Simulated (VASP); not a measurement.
Input of a VASP 6.6.1 run:

Contents of INCAR:

```
SYSTEM = Mg2Cd3S2
  PREC = Accurate
  ENCUT = 600
  EDIFF = 1E-6
  ISMEAR = 0
  SIGMA = 0.2
  LREAL = .FALSE.
  LASPH = .TRUE.
  NELM = 120
  ALGO = Normal
  ISIF = 2
  LWAVE = .FALSE.
  LCHARG = .FALSE.
  GGA = PE
  NBANDS = 35
  GGA_COMPAT = .FALSE.
```

File KPOINTS:

```
Automatic mesh
0
G
  3 3 3
  0 0 0
```

Contents of POSCAR:

```
Mg2Cd3S2
1.0
    7.7608648451      0.0000000000      0.0000000000
   -3.8804324226      6.7211061112      0.0000000000
    0.0000000000      0.0000000000      4.5978181886
Mg Cd S
2 3 2
Direct
    0.3333333333      0.6666666667      0.5000000000
    0.6666666667      0.3333333333      0.5000000000
    0.7671180038      0.0000000000      0.5000000000
    0.0000000000      0.7671180038      0.5000000000
    0.2328819962      0.2328819962      0.5000000000
    0.3333333333      0.6666666667      0.0000000000
    0.6666666667      0.3333333333      0.0000000000
```

Potentials or basis: VASP PAW PBE potentials, release 64 (Mg, Cd, S).

Run with:

```sh
$ cat potpaw_PBE.64/Mg/POTCAR potpaw_PBE.64/Cd/POTCAR potpaw_PBE.64/S/POTCAR > POTCAR
$ mpirun -np 1 vasp_std > vasp.out
```

Predict the band gap on the k mesh.

zero (filled and empty bands touch).

Predict the pressure.

-0.1 GPa.

What does it give for the largest force?

0.039 eV/Å.

Stress tensor (GPa, compression positive):
```
 0.09  0.00  0.00
 0.00  0.09  0.00
 0.00  0.00 -0.43
```

Caveat: the k points lie up to 0.46 Å⁻¹ apart; semilocal functionals underestimate gaps, and a narrow one can read as zero.

Cost: the PBE single point behind this (7 atoms in its input) took 62 s on one MPI rank of Intel Xeon 8481C. The host was shared with other jobs, which can slow a run.
